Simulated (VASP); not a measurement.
# MoH3 (P6_3/m) in VASP: relaxation of shape and atoms at fixed volume with PBE

Aim: the relaxation of shape and atoms at fixed volume of MoH3 with PBE.

All numbers are computed with VASP 6.6.1; they aren't measurements. Logs are shortened: lines on timing, memory, paths and dates and some standing lists are left out, and cuts for length are marked.

### Step 1. The cell of the first run

It takes space group P6_3/m (No. 176, hexagonal). The conventional cell has a = 4.483 Å, b = 4.483 Å, c = 2.912 Å, α = 90.00°, β = 90.00°, γ = 120.00°. H (site symmetry m) has 3 Mo at 1.86 to 1.93 Å and 10 H at 2.05 to 2.50 Å within 2.5 Å. Mo (site symmetry -6) has 9 H at 1.86 to 1.93 Å within 2.5 Å.

### Step 2. Relaxation of shape and atoms at fixed volume, PBE (6.34 Å³/atom)

Contents of INCAR:

```
SYSTEM = MoH3
PREC = Accurate ; ENCUT = 600
EDIFF = 1E-6 ; ISMEAR = 0
SIGMA = 0.1 ; LREAL = .False.
LASPH = .True. ; NELM = 60
ALGO = Normal ; ISIF = 4
LWAVE = .False. ; LCHARG = .False.
GGA = PE ; IBRION = 2
NSW = 50 ; EDIFFG = -0.01
```

Contents of KPOINTS:

```
regular mesh
0
Gamma
  12 12 10
  0 0 0
```

Contents of POSCAR:

```
MoH3
1.0
    4.4828960379      0.0000000000      0.0000000000
   -2.2414480189      3.8823018513      0.0000000000
    0.0000000000      0.0000000000      2.9123790943
H Mo
6 2
Direct
    0.9076859899      0.6424939283      0.7500000000
    0.7348079384      0.0923140101      0.7500000000
    0.3575060717      0.2651920616      0.7500000000
    0.0923140101      0.3575060717      0.2500000000
    0.2651920616      0.9076859899      0.2500000000
    0.6424939283      0.7348079384      0.2500000000
    0.3333333333      0.6666666667      0.7500000000
    0.6666666667      0.3333333333      0.2500000000
```

Potentials or basis: VASP PAW PBE potentials, release 64 (H, Mo_sv).

Started as:

```bash
cat potpaw_PBE.64/H/POTCAR potpaw_PBE.64/Mo_sv/POTCAR > POTCAR
mpirun -np 1 vasp_std > vasp.out
```

OUTCAR:

```text
SYSTEM = MoH3
   PREC = Accurate
   ENCUT = 600
   EDIFF = 1E-6
   ISMEAR = 0
   LREAL = .False.
   LASPH = .True.
   NELM = 60
   ISIF = 4
   GGA = PE
   IBRION = 2
   NSW = 50
   EDIFFG = -0.01

 ion  position               nearest neighbor table
   1  0.908  0.642  0.750-   7 1.86   8 1.93   8 1.93
   2  0.735  0.092  0.750-   7 1.86   8 1.93   8 1.93
   3  0.358  0.265  0.750-   7 1.86   8 1.93   8 1.93
   4  0.092  0.358  0.250-   8 1.86   7 1.93   7 1.93
   5  0.265  0.908  0.250-   8 1.86   7 1.93   7 1.93
   6  0.642  0.735  0.250-   8 1.86   7 1.93   7 1.93
   7  0.333  0.667  0.750-   1 1.86   2 1.86   3 1.86   5 1.93   5 1.93   4 1.93   4 1.93   6 1.93
                             6 1.93   8 2.97   8 2.97   8 2.97   8 2.97   8 2.97   8 2.97
   8  0.667  0.333  0.250-   4 1.86   5 1.86   6 1.86   2 1.93   2 1.93   1 1.93   1 1.93   3 1.93
                             3 1.93   7 2.97   7 2.97   7 2.97   7 2.97   7 2.97   7 2.97

  LATTYP: Found a hexagonal cell.
 ALAT       =     4.4828960379
 C/A-ratio  =     0.6496646520

  Lattice vectors:

 A1 = (   4.4828960379,   0.0000000000,   0.0000000000)
 A2 = (  -2.2414480189,   3.8823018513,   0.0000000000)
 A3 = (   0.0000000000,   0.0000000000,   2.9123790943)

Analysis of symmetry for initial positions (statically):
=====================================================================
 Subroutine PRICEL returns:
 Original cell was already a primitive cell.

 Routine SETGRP: Setting up the symmetry group for a
 hexagonal supercell.

 Subroutine GETGRP returns: Found 12 space group operations
 (whereof  6 operations were pure point group operations)
 out of a pool of 24 trial point group operations.

The static configuration has the point symmetry S_6 .
 The point group associated with its full space group is C_6h.

Analysis of symmetry for dynamics (positions and initial velocities):
=====================================================================
 Subroutine PRICEL returns:
 Original cell was already a primitive cell.

 Routine SETGRP: Setting up the symmetry group for a
 hexagonal supercell.

 Subroutine GETGRP returns: Found 12 space group operations
 (whereof  6 operations were pure point group operations)
 out of a pool of 24 trial point group operations.

The dynamic configuration has the point symmetry S_6 .
 The point group associated with its full space group is C_6h.

 Subroutine INISYM returns: Found 12 space group operations
 (whereof  6 operations are pure point group operations),
 and found     1 'primitive' translations

[... 115 lines left out ...]
   TEBEG  =    0.0;   TEEND  =   0.0 temperature during run
   PSTRESS=    0.0 pullay stress
   NELECT =      34.0000    total number of electrons
   NUPDOWN=      -1.0000    fix difference up-down
   EMIN   =  10.00;   EMAX   =-10.00  energy-range for DOS
   EFERMI =   0.00;   METHOD = LEGACY
   ISMEAR =     0;   SIGMA  =   0.10  broadening in eV -4-tet -1-fermi 0-gaus
   EFERMI_NEDOS =   21; number of points for ismear=-14 and -15
   IALGO  =     38    algorithm
   IMIX   =      4    mixing-type and parameters
     AMIX     =   0.40;   BMIX     =  1.00
     AMIX_MAG =   1.60;   BMIX_MAG =  1.00
  volume/ion in A,a.u.               =       6.34        42.76
  Fermi-wavevector in a.u.,A,eV,Ry     =   1.433076  2.708121 27.942372  2.053706
  Thomas-Fermi vector in A             =   2.552634
   LORBIT       =      0    0 simple, 1 ext, 2 COOP (PROOUT), +10 PAW based schemes
   GGA     = PE    functional components
   LHFCALC =     F    Hartree Fock is set to
   AEXX    =    0.0000 exact exchange contribution
   IVDW    =     0    specifies the selected vdW correction
   LEPSILON=     F    determine dielectric tensor
   LRPA    =     F    only Hartree local field effects (RPA)
 conjugate gradient relaxation of ions
 non-spin polarized calculation
 Gauss-broadening in eV      SIGMA  =   0.10
  energy-cutoff  :      600.00
  volume of cell :       50.69
 maximum number of plane-waves:      1711
   NGX = 17   NGY = 17   NGZ = 11

--------------------------------------- Ionic step        1  -------------------------------------------

 number of electron      33.9999997 magnetization

 Free energy of the ion-electron system (eV)
  ---------------------------------------------------
  ext. energy  EPLUGINS =         0.00000000
  ---------------------------------------------------
  free energy    TOTEN  =       -40.91663701 eV

  energy without entropy =      -40.90293536  energy(sigma->0) =      -40.90978618

------------------------ aborting loop because EDIFF is reached ----------------------------------------

  FORCE on cell =-STRESS in cart. coord.  units (eV):
  Direction    XX          YY          ZZ          XY          YZ          ZX
  --------------------------------------------------------------------------------------
  -------------------------------------------------------------------------------------
  Total        3.0263693      3.0263693      3.5273345     -0.0000000      0.0000000     -0.0000000
  in kB       95.6613781     95.6613781    111.4965318     -0.0000011      0.0000000     -0.0000000
  external PRESSURE =     100.9397627 kB  Pullay stress =       0.0000000 kB
[... 197 lines left out ...]
--------------------------------------- Ionic step        6  -------------------------------------------

 number of electron      33.9999999 magnetization

 Free energy of the ion-electron system (eV)
  ---------------------------------------------------
  ext. energy  EPLUGINS =         0.00000000
  ---------------------------------------------------
  free energy    TOTEN  =       -40.93196841 eV

  energy without entropy =      -40.91794077  energy(sigma->0) =      -40.92495459

 E-fermi :   8.6933     XC(G=0): -12.0496

 val. band max:        8.6919477935   @ k =   0.4167   0.0833   0.3000
 cond. band min:       8.7015001823   @ k =   0.3333   0.1667   0.3000
 fundamental gap:      0.0095523888
 Fermi energy:         8.6932704742

 k-point     1 :       0.0000    0.0000    0.0000
  band No.  band energies     occupation
      1     -52.6971      2.00000
      2     -52.5587      2.00000
      3     -27.0190      2.00000
      4     -27.0190      2.00000
      5     -26.6404      2.00000
      6     -26.5651      2.00000
[... 589 lines left out ...]
     21      10.8084      0.00000
     22      12.0278      0.00000

 [... further k-points ...]

------------------------ aborting loop because EDIFF is reached ----------------------------------------

  FORCE on cell =-STRESS in cart. coord.  units (eV):
  Direction    XX          YY          ZZ          XY          YZ          ZX
  --------------------------------------------------------------------------------------
  -------------------------------------------------------------------------------------
  Total        2.2489224      2.2489224      2.2861319      0.0000000      0.0000000      0.0000000
  in kB       71.0868367     71.0868367     72.2630002      0.0000002      0.0000000      0.0000000
  external PRESSURE =      71.4788912 kB  Pullay stress =       0.0000000 kB
[... 23 lines left out ...]
  FREE ENERGIE OF THE ION-ELECTRON SYSTEM (eV)
  ---------------------------------------------------
  free  energy   TOTEN  =       -40.9319684130 eV

  energy  without entropy=      -40.9179407670  energy(sigma->0) =      -40.92495459

 reached required accuracy - stopping structural energy minimisation
```

Run time: 11 min. Hardware: 1 thread of Oxide Virtual Turin-like, shared host; peak memory 0.28 GiB.

What came out:

```
Free energy                  : -40.9320 eV
Energy gained by relaxing    : 1.9 meV/atom
Ionic steps                  : 6
Pressure after relaxing      : 7.1 GPa
Largest force after relaxing : 0.010 eV/Å
Band gap on the k mesh       : zero (bands 17 and 18 overlap by 2.14 eV)
```

Forces on the atoms (eV/Å):
```
H   -0.007 -0.007  0.000
H   -0.002  0.009  0.000
H    0.009 -0.003  0.000
H    0.007  0.007  0.000
H    0.002 -0.009  0.000
H   -0.009  0.003  0.000
Mo   0.000  0.000  0.000
Mo   0.000  0.000  0.000
```

Stress tensor (GPa, compression positive):
```
7.11 0.00 0.00
0.00 7.11 0.00
0.00 0.00 7.23
```

The path:
```tsv
step	energy change (eV)	largest force (eV/Å)	pressure (GPa)	volume (Å³)
1	0.0000	0.1356	10.09	50.69
2	-0.0056	0.1106	9.48	50.69
3	-0.0135	0.0503	7.71	50.69
4	-0.0136	0.0472	7.47	50.69
5	-0.0153	0.0145	7.21	50.69
6	-0.0153	0.0097	7.15	50.69
```

Final structure:
```
H Mo
1.0
     4.47019    0.00000    0.00000
    -2.23509    3.87129    0.00000
     0.00000    0.00000    2.92896
H Mo
6 2
Direct
  0.90601 0.64924 0.75000
  0.74324 0.09399 0.75000
  0.35076 0.25676 0.75000
  0.09399 0.35076 0.25000
  0.25676 0.90601 0.25000
  0.64924 0.74324 0.25000
  0.33333 0.66667 0.75000
  0.66667 0.33333 0.25000
```
